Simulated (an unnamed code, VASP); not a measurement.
**Hf2SnS3 in VASP and in the unnamed code**

INCAR

```
SYSTEM = Hf2SnS3
PREC = Accurate
ENCUT = 600
EDIFF = 1E-6
ISMEAR = 0
SIGMA = 0.1
LREAL = .FALSE.
LASPH = .TRUE.
NELM = 100
ALGO = Normal
ISIF = 3
LWAVE = .FALSE.
LCHARG = .FALSE.
GGA = PE
IBRION = 2
NSW = 90
EDIFFG = -0.04
```

KPOINTS

```
regular mesh
0
G
  6 6 2
  0 0 0
```

The input POSCAR:

```
Hf2SnS3
1.0
    4.2852247200      0.0000000000      0.0000000000
   -2.1426123600      3.7111134700      0.0000000000
    0.0000000000      0.0000000000      8.4591373400
Hf Sn S
2 1 3
Direct
    0.3333333300      0.6666666700      0.7520078400
    0.3333333300      0.6666666700      0.2479921600
    0.6666666700      0.3333333300      0.5000000000
    0.6666666700      0.3333333300      0.0000000000
    0.0000000000      0.0000000000      0.5000000000
    0.0000000000      0.0000000000      0.0000000000
```

Input for the unnamed code:

```yaml
crystal:
  lattice:
    - [4.28522472, 0.0, 0.0]
    - [-2.14261236, 3.71111347, 0.0]
    - [0.0, 0.0, 8.45913734]
  atoms:
    - { symbol: Hf, position: [0.33333333, 0.66666667, 0.75200784] }
    - { symbol: Hf, position: [0.33333333, 0.66666667, 0.24799216] }
    - { symbol: Sn, position: [0.66666667, 0.33333333, 0.5] }
    - { symbol: S, position: [0.66666667, 0.33333333, 0.0] }
    - { symbol: S, position: [0.0, 0.0, 0.5] }
    - { symbol: S, position: [0.0, 0.0, 0.0] }
basis:
  ecutwfc: 420
kpoints:
  mp_grid: { grid: [6, 6, 2] }
hamiltonian:
  xc: pbe
scf:
  occupations: { method: gaussian, width: 0.1 }
  lower_state_search: "off"
output:
  forces: true
  stress: true
  eigenvalues: true
relax:
  adjacent_minimum: "off"
  f_tol: 0.04
  max_steps: 70
  cell: { stress_tol: 0.4 }
```

Change from the starting cell: species swapped into the Ce2CuSi3 type (P-6m2, No. 187).

Alike in both runs: task relaxation of cell and atoms; functional PBE; k mesh 6 × 6 × 2; occupations gaussian, width 0.1 eV; no spin polarisation.

```csv
,VASP,unnamed code
version,VASP 6.6.1,unnamed code
potentials or method,"VASP PAW PBE potentials, release 64 (Hf_pv, Sn_d, S), cutoff 600 eV","scalar-relativistic, plane waves, PAW"
valence electrons in the cell,52,84
```

|  | VASP | unnamed code | unnamed code less VASP |
| --- | --- | --- | --- |
| gap on the k mesh at the Fermi level, each at its own relaxed structure (eV) | none | none | - |
| relaxed volume (Å³/atom) | 19.04 | 19.14 | +0.107 |
| relaxed cell length with the largest relative difference (Å) | 6.227 | 6.243 | +0.0156 |

A gap of «none» marks a metal or a gap that the smearing closes. VASP's potentials hold 52 valence electrons a cell and the unnamed code's 84, so a difference there can come from the potentials and not from the codes.

The k mesh is coarse, so the values compare programs but aren't converged. Spin-orbit coupling is off throughout. Noted on VASP's run: the volume moved by over 15 %.

Run times:

- unnamed code: 169 s of wall time on 1 thread of an Arm Neoverse V1, started by `dft run input.yaml --threads 1 --pin off --max-ram 2560MiB --backend cpu --events-out ev --progress --plain --runs-dir out`.

Each time is that of a single run on a host shared with other jobs, which can slow it. The unnamed code's time covers its whole relaxation, of 13 steps. The unnamed code was a development build. These times show the scale of the cost.
